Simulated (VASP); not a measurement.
C10N: single point with PBE+D3(BJ)

The system is C10N, a slab with vacuum.

```
C N
1.0
     5.03042    0.00000    0.00000
     0.00000    3.55705    0.00000
     0.00000    0.00000   23.37514
C N
20 2
Direct
  0.25000 0.00000 0.17112
  0.75000 0.00000 0.17112
  0.00000 0.25000 0.17112
  0.50000 0.25000 0.17112
  0.00000 0.50000 0.22492
  0.50000 0.50000 0.22492
  0.25000 0.75000 0.22492
  0.75000 0.75000 0.22492
  0.25000 0.00238 0.27858
  0.75000 0.00238 0.27858
  0.00000 0.24762 0.27858
  0.50000 0.24762 0.27858
  0.00000 0.50947 0.33388
  0.50000 0.50947 0.33388
  0.25000 0.74053 0.33388
  0.75000 0.74053 0.33388
  0.25000 0.02867 0.37968
  0.75000 0.02867 0.37968
  0.00000 0.22133 0.37968
  0.50000 0.22133 0.37968
  0.25000 0.02867 0.50375
  0.25000 0.02867 0.55080
```

* Program: VASP 6.6.1
* Task: single point
* Functional: PBE
* Dispersion: D3(BJ)
* Potentials or basis: VASP PAW PBE potentials, release 64 (C, N)
* Cutoff: 520 eV
* k mesh: 5 × 8 × 1
* Occupations: gaussian, width 0.05 eV
* Spin: no spin polarisation
* Dipole correction: yes
* Further INCAR settings: LREAL = Auto; ALGO = Normal; EDIFF = 1e-06; NBANDS = 62

```json
{
  "Largest force": "4.372 eV/Å",
  "Band gap on the k mesh": "zero (bands 45 and 46 overlap by 0.02 eV)",
  "Dispersion energy per atom": "-0.142 eV"
}
```

Forces on the atoms (eV/Å):
```
C    0.000  4.248  0.938
C    0.000  4.268  0.950
C   -0.006 -4.261  0.945
C    0.006 -4.261  0.945
C   -0.001  1.060 -0.975
C    0.001  1.060 -0.975
C    0.000 -1.066 -0.958
C    0.000 -1.059 -0.988
C    0.000  0.012 -0.017
C    0.000 -0.003  0.031
C    0.001  0.013 -0.004
C   -0.001  0.013 -0.004
C    0.023 -0.022 -0.028
C   -0.023 -0.022 -0.028
C    0.000  0.014  0.023
C    0.000 -0.027 -0.022
C    0.000  0.028 -0.312
C    0.000 -0.006  0.083
C   -0.019  0.028  0.030
C    0.019  0.028  0.030
N    0.000 -0.058 -1.847
N    0.000  0.012  2.183
```

Levels at points of the mesh, in eV from the Fermi level:
```csv
k point,band 41,band 42,band 43,band 44,band 45,band 46,band 47,band 48,band 49,band 50
"(0.00, 0.00, 0.00)",-1.33,-0.80,-0.72,-0.70,-0.05,-0.04,0.15,1.50,3.14,3.30
"(0.00, 0.50, 0.00)",-2.57,-0.55,-0.34,-0.16,-0.15,0.14,0.63,0.65,0.95,2.74
```

Run time: 14 min on 1 thread of Intel(R) Xeon(R) Platinum 8488C (Sapphire Rapids), with other jobs on the host, peak memory 0.6 GiB.

Caveat: the standard files for N, O and F lose accuracy on very short bonds.
